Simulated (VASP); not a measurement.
# TiS2 in VASP: single point with PBE+D3(BJ)

Aim: the single point of TiS2 with PBE+D3(BJ).

Program: VASP 6.6.1. These are calculated values, not measurements. Logs are shortened: lines on timing, memory, paths and dates and some standing lists are left out, and cuts for length are marked.

## Step 1: The cell of the first run

The cell holds a slab with vacuum, 3 atoms: a = 3.368 Å, b = 3.369 Å, c = 20.865 Å, α = 90.00°, β = 90.00°, γ = 120.00°.

## Step 2: Single point, PBE+D3(BJ)

File INCAR:

```
PREC = Accurate
ENCUT = 400
EDIFF = 1E-6
ISMEAR = 0
SIGMA = 0.05
LREAL = False
LASPH = True
NELM = 120
ALGO = Normal
ISIF = 2
LWAVE = False
LCHARG = False
LDIPOL = True
IDIPOL = 3
DIPOL = 0.5 0.5 0.500
GGA = PE
IVDW = 12
NBANDS = 19
GGA_COMPAT = False
NELMDL = -8
```

File KPOINTS:

```
regular mesh
0
Gamma
  9 9 1
```

File POSCAR:

```
TiS2
1.0
    3.3684958460      0.0000000000      0.0000000000
   -1.6842479230      2.9172398369      0.0000000000
    0.0000000000      0.0000000000     20.8649641109
S Ti
2 1
Direct
    0.2082518002      0.4165036005      0.4313450985
    0.5415802942      0.0831605885      0.5686549015
    0.8744904055      0.7489808110      0.5000014762
```

Potentials or basis: VASP PAW PBE potentials, release 64 (S, Ti_sv).

Started as:

```sh
cat potpaw_PBE.64/S/POTCAR potpaw_PBE.64/Ti_sv/POTCAR > POTCAR
mpirun -np 1 vasp_std > vasp.out
```

OUTCAR:

```text
PREC = Accurate
   ENCUT = 400
   EDIFF = 1E-6
   ISMEAR = 0
   LREAL = False
   LASPH = True
   NELM = 120
   ISIF = 2
   GGA = PE
   IVDW = 12
   NELMDL = -8
 IVDW          = 12

 ion  position               nearest neighbor table
   1  0.208  0.417  0.431-   3 2.41   3 2.41   3 2.42
   2  0.542  0.083  0.569-   3 2.41   3 2.42   3 2.42
   3  0.874  0.749  0.500-   2 2.41   1 2.41   1 2.41   2 2.42   2 2.42   1 2.42

  LATTYP: Found a hexagonal cell.
 ALAT       =     3.3684958460
 C/A-ratio  =     6.1941486838

  Lattice vectors:

 A1 = (   3.3684958460,   0.0000000000,   0.0000000000)
 A2 = (  -1.6842479230,   2.9172398369,   0.0000000000)
 A3 = (   0.0000000000,   0.0000000000,  20.8649641109)

Analysis of symmetry for initial positions (statically):
=====================================================================
 Subroutine PRICEL returns:
 Original cell was already a primitive cell.

 Routine SETGRP: Setting up the symmetry group for a
 hexagonal supercell.

 Subroutine GETGRP returns: Found  2 space group operations
 (whereof  2 operations were pure point group operations)
 out of a pool of 24 trial point group operations.

The static configuration has the point symmetry C_1h.

Analysis of symmetry for dynamics (positions and initial velocities):
=====================================================================
 Subroutine PRICEL returns:
 Original cell was already a primitive cell.

 Routine SETGRP: Setting up the symmetry group for a
 hexagonal supercell.

 Subroutine GETGRP returns: Found  2 space group operations
 (whereof  2 operations were pure point group operations)
 out of a pool of 24 trial point group operations.

The dynamic configuration has the point symmetry C_1h.

 Subroutine INISYM returns: Found  2 space group operations
 (whereof  2 operations are pure point group operations),
 and found     1 'primitive' translations

----------------------------------------------------------------------------------------

                                     Primitive cell

  volume of cell :     205.0340

  direct lattice vectors                    reciprocal lattice vectors
     3.368495846  0.000000000  0.000000000     0.296868408  0.171394890  0.000000000
    -1.684247923  2.917239837  0.000000000     0.000000000  0.342789779  0.000000000
     0.000000000  0.000000000 20.864964111     0.000000000  0.000000000  0.047927233

  length of vectors
     3.368495846  3.368527769 20.864964111     0.342793028  0.342789779  0.047927233

[... 88 lines left out ...]
   ISYM   =      2    0-nonsym 1-usesym 2-fastsym
   POTIM  = 0.5000    time-step for ionic-motion
   TEBEG  =    0.0;   TEEND  =   0.0 temperature during run
   PSTRESS=    0.0 pullay stress
   NELECT =      24.0000    total number of electrons
   NUPDOWN=      -1.0000    fix difference up-down
   EMIN   =  10.00;   EMAX   =-10.00  energy-range for DOS
   EFERMI =   0.00;   METHOD = LEGACY
   ISMEAR =     0;   SIGMA  =   0.05  broadening in eV -4-tet -1-fermi 0-gaus
   EFERMI_NEDOS =   21; number of points for ismear=-14 and -15
   IALGO  =     38    algorithm
   IMIX   =      4    mixing-type and parameters
     AMIX     =   0.40;   BMIX     =  1.00
     AMIX_MAG =   1.60;   BMIX_MAG =  1.00
  volume/ion in A,a.u.               =      68.34       461.21
  Fermi-wavevector in a.u.,A,eV,Ry     =   0.800823  1.513336  8.725658  0.641318
  Thomas-Fermi vector in A             =   1.908193
   LORBIT       =      0    0 simple, 1 ext, 2 COOP (PROOUT), +10 PAW based schemes
   GGA     = PE    functional components
   LHFCALC =     F    Hartree Fock is set to
   AEXX    =    0.0000 exact exchange contribution
   IVDW    =    12    specifies the selected vdW correction
   LEPSILON=     F    determine dielectric tensor
   LRPA    =     F    only Hartree local field effects (RPA)
 non-spin polarized calculation
 Gauss-broadening in eV      SIGMA  =   0.05
  energy-cutoff  :      400.00
  volume of cell :      205.03
 maximum number of plane-waves:      3813
 NGX is ok and might be reduce to    24
   NGX = 11   NGY = 11   NGZ = 69

 dipolmoment           0.000000      0.000000      0.000000 electrons x Angstroem

 number of electron      24.0000004 magnetization

 dipolmoment           0.000000      0.000000     -0.000009 electrons x Angstroem

 Free energy of the ion-electron system (eV)
  ---------------------------------------------------
  ext. energy  EPLUGINS =         0.00000000
  ---------------------------------------------------
  free energy    TOTEN  =       -19.93746390 eV

  energy without entropy =      -19.93545996  energy(sigma->0) =      -19.93646193

 E-fermi :  -2.5800     XC(G=0):  -3.2936

 val. band max:       -3.1070393144   @ k =   0.0000   0.1111   0.0000
 cond. band min:      -2.5637047593   @ k =   0.0000   0.4444   0.0000
 fundamental gap:      0.5433345551
 Fermi energy:        -2.5799548393

 k-point     1 :       0.0000    0.0000    0.0000
  band No.  band energies     occupation
      1     -60.2245      2.00000
      2     -36.4625      2.00000
      3     -36.4094      2.00000
      4     -36.4094      2.00000
      5     -16.2430      2.00000
      6     -15.0408      2.00000
[... 505 lines left out ...]
      6     -14.4988      2.00000
[... 11 lines left out ...]
     18       4.8338      0.00000
     19       5.1331      0.00000

 [... further k-points ...]

------------------------ aborting loop because EDIFF is reached ----------------------------------------

 vacuum level on the upper side and lower side of the slab       (xc-potential included)        -0.167        -0.166

 Edisp (eV)   -0.83370

 E8    (eV) :    -0.3624

  FORCE on cell =-STRESS in cart. coord.  units (eV):
  Direction    XX          YY          ZZ          XY          YZ          ZX
  --------------------------------------------------------------------------------------
  -------------------------------------------------------------------------------------
  Total      -0.13777    -0.13846     0.00103     0.00000     0.00030     0.00000
  in kB      -1.07659    -1.08192     0.00801     0.00000     0.00236     0.00000
  external pressure =       -0.72 kB  Pullay stress =        0.00 kB

 VOLUME and BASIS-vectors are now :
 -----------------------------------------------------------------------------
  energy-cutoff  :      400.00
  volume of cell :      205.03
      direct lattice vectors                 reciprocal lattice vectors
     3.368495846  0.000000000  0.000000000     0.296868408  0.171394890  0.000000000
    -1.684247923  2.917239837  0.000000000     0.000000000  0.342789779  0.000000000
     0.000000000  0.000000000 20.864964111     0.000000000  0.000000000  0.047927233

 POSITION                                       TOTAL-FORCE (eV/Angst)
 -----------------------------------------------------------------------------------
     -0.00000      1.21504      9.00000         0.000000     -0.004498     -0.036907
      1.68425      0.24260     11.86496         0.000000     -0.004285      0.037367
      1.68425      2.18496     10.43251        -0.000000      0.008783     -0.000461
 -----------------------------------------------------------------------------------
    total drift:                                0.000000      0.000111     -0.000009

  FREE ENERGIE OF THE ION-ELECTRON SYSTEM (eV)
  ---------------------------------------------------
  free  energy   TOTEN  =       -20.7711600926 eV

  energy  without entropy=      -20.7691561546  energy(sigma->0) =      -20.77015812

 vacuum level on the upper side and lower side of the slab         3.008         3.008
```

OSZICAR:

```text
N       E                     dE             d eps       ncg     rms          rms(c)
DAV:   1     0.158632473236E+03    0.15863E+03   -0.10175E+04  1142   0.842E+02
DAV:   2    -0.884516533225E+00   -0.15952E+03   -0.15640E+03  1252   0.240E+02
DAV:   3    -0.225944082842E+02   -0.21710E+02   -0.21607E+02  1553   0.789E+01
[... 21 lines left out ...]
DAV:  25    -0.199374582229E+02   -0.46118E-05   -0.27118E-07   857   0.290E-03    0.113E-03
DAV:  26    -0.199374602771E+02   -0.20543E-05   -0.10087E-07   789   0.166E-03    0.738E-04
DAV:  27    -0.199374623033E+02   -0.20262E-05   -0.55894E-08   805   0.976E-04    0.895E-04
DAV:  28    -0.199374636248E+02   -0.13214E-05   -0.57091E-08   731   0.179E-03    0.549E-04
DAV:  29    -0.199374638995E+02   -0.27470E-06   -0.61913E-09   661   0.480E-04
   1 F= -.20771160E+02 E0= -.20770158E+02  d E =-.200394E-02
```

stdout:

```text
POSCAR found type information on POSCAR S Ti
 POSCAR found :  2 types and       3 ions
 scaLAPACK will be used
 LDA part: xc-table for (Slater+PW92), standard interpolation
 POSCAR, INCAR and KPOINTS ok, starting setup
 FFT: planning ... GRIDC
 FFT: planning ... GRID_SOFT
 FFT: planning ... GRID
 WAVECAR not read
 entering main loop
```

Wall time 3.3 min (1 thread of Intel Xeon 8259CL, shared host); peak memory 0.3 GiB.

Results:

* Free energy: -20.7712 eV
* Largest force: 0.038 eV/Å
* Band gap on the k mesh: zero (bands 12 and 13 overlap by 0.05 eV)
* Dispersion energy per atom: -0.278 eV

Forces on the atoms (eV/Å):
```
S    0.000 -0.004 -0.037
S    0.000 -0.004  0.037
Ti   0.000  0.009  0.000
```

Levels at points of the mesh, in eV from the Fermi level:
```csv
k point,band 10,band 11,band 12,band 13,band 14,band 15
"(0.00, 0.00, 0.00)",-1.55,0.07,0.07,0.47,0.47,1.03
```

The gap in the log of VASP goes by the Fermi energy; the results here count the filled bands.